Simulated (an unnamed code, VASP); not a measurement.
## Two plane-wave programs on GaN

```
Ga N
1.0
     2.25350   -2.25350    0.00000
     2.25350    0.00000   -2.25350
    10.51619    8.26291    8.26291
Ga N
6 6
Direct
  0.64585 0.64585 0.06247
  0.70143 0.70143 0.89580
  0.25696 0.25696 0.22913
  0.47920 0.47920 0.56247
  0.86808 0.86808 0.39580
  0.09031 0.09031 0.72913
  0.52086 0.52086 0.43747
  0.90974 0.90974 0.27080
  0.13198 0.13198 0.60413
  0.35421 0.35421 0.93747
  0.74309 0.74309 0.77080
  0.29863 0.29863 0.10413
```

Alike in both runs: task single point; functional r2SCAN; k mesh 10 × 10 × 2; occupations gaussian, width 0.05 eV; no spin polarisation.

|  | VASP | unnamed code |
| --- | --- | --- |
| version | VASP 6.6.1 | unnamed code |
| potentials or method | VASP PAW PBE potentials, release 64 (Ga_d, N), cutoff 520 eV | scalar-relativistic, plane waves, PAW |
| valence electrons in the cell | 108 | 108 |

VASP gave:

```
gap on the k mesh at the Fermi level (eV)                     : 1.13
least direct gap on the mesh (eV)                             : 1.13
pressure (GPa)                                                : 0.1
traceless stress, the component that is largest in VASP (GPa) : 3.32
rms of the force components (eV/Å)                            : 0.265
```

Estimate the unnamed code's values.

gap on the k mesh at the Fermi level (eV): 1.13; least direct gap on the mesh (eV): 1.14; pressure (GPa): -1.0; traceless stress, the component that is largest in VASP (GPa): 3.37; rms of the force components (eV/Å): 0.270.

VASP's potentials were made for PBE, not for r2SCAN. Atom by atom the forces differ by 0.013 eV/Å (rms over components).

How long it took:

|  | VASP | unnamed code |
| --- | --- | --- |
| wall time | not given | 65 s |
| run on | 1 core | 2 threads |
| processor | Intel Xeon Platinum 8488C (Sapphire Rapids) | Arm Neoverse V1 |
| launch command | `mpirun -np 1 vasp_std > vasp.out` | `dft run input.yaml --threads 2 --pin off --max-ram 5120MiB --backend cpu --events-out ev --progress --plain --runs-dir out` |

Each run was timed once on a shared host, so it is rough. A run may also have computed things that aren't shown. The unnamed code was a development build.
